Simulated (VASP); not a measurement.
A run of VASP 6.6.1:

File INCAR:

```
SYSTEM = InGa15As15
PREC = Accurate ; ENCUT = 400
EDIFF = 1E-6 ; ISMEAR = -1
SIGMA = 0.01 ; LREAL = Auto
LASPH = .TRUE. ; NELM = 200
ALGO = Normal ; ISIF = 2
LWAVE = .FALSE. ; LCHARG = .FALSE.
ISPIN = 2 ; MAGMOM = 0 0 0.1 0.02 0.02 0 0 0.02 0 0 0 0 0 0 0.01 0.02 0.02 0.03 0.01 0.04 0 0.01 0.03 0.03 0.01 0 0.02 0.01 0.03 0.03 0.02
LORBIT = 11 ; NUPDOWN = 1.0
GGA = PE ; NBANDS = 166
GGA_COMPAT = .FALSE.
```

KPOINTS

```
Automatic mesh
0
Gamma
  1 1 1
  0.25 0.25 0.25
```

Contents of POSCAR:

```
InGa15As15
1.0
   -5.6649742000      5.6649742000     -5.6649742000
    5.6649742000      5.6649742000      5.6649742000
    5.6649742000     -5.6649742000     -5.6649742000
Ga In As
15 1 15
Direct
    0.0050736330      0.0003390130      0.0163177266
    0.0041418547      0.2338607297      0.7456673854
    0.0033188148      0.4537538759      0.5003574421
    0.0000295677      0.7548910814      0.2800660593
    0.2208064778     -0.0247322397      0.7211887214
    0.2492497671      0.5073910134      0.2498375897
    0.2612358764      0.7572586121      0.0059087648
    0.4892777799      0.0272731163      0.5005743009
    0.5054131579      0.2489435874      0.2335024756
    0.4894676308      0.4846743168     -0.0151730612
    0.4999588524      0.7580162501      0.7513938016
    0.7592638286     -0.0105656262      0.2557053128
    0.7559431603      0.2520322158     -0.0047907544
    0.7727180823      0.5160647510      0.7676302392
    0.7358082054      0.7430327750      0.5004857745
    0.3205672146      0.2070118872      0.5005586786
   -0.0138034168     -0.0158158708      0.7562965600
   -0.0003051205      0.4951116106      0.2603688822
    0.0210334585      0.7622746984      0.0327266274
    0.0369248813      0.1773437909      0.5006434981
    0.2618052524      0.2574361239      0.2414074542
    0.2463240698      0.4962796653     -0.0071251869
    0.2397559904      0.7349954921      0.7406750414
    0.5146433853      0.0075450476      0.2521886154
    0.4889625093      0.2302147290     -0.0314394194
    0.5211525059      0.5165593693      0.7597132569
    0.4900553651      0.7678945828      0.5006795971
    0.7539709537      0.0040876620      0.0082331355
    0.7630940314      0.2558615360      0.7488816101
    0.7557859663      0.4943777149      0.5004877163
    0.7303507225      0.7288701332      0.2448027919
```

Potentials or basis: VASP PAW PBE potentials, release 64 (Ga_d, In_d, As).

Launch:

```console
$ cat potpaw_PBE.64/Ga_d/POTCAR potpaw_PBE.64/In_d/POTCAR potpaw_PBE.64/As/POTCAR > POTCAR
$ mpirun -np 1 vasp_std > vasp.out
```

Hardware: 1 thread of Intel Xeon 8259CL (shared host).

Q: How long does it take, and how much memory?

A: Run time: 15 min on 1 thread of Intel Xeon 8259CL, on a shared host, peak memory 0.8 GiB. Counts: scf iterations 17, k points 1.
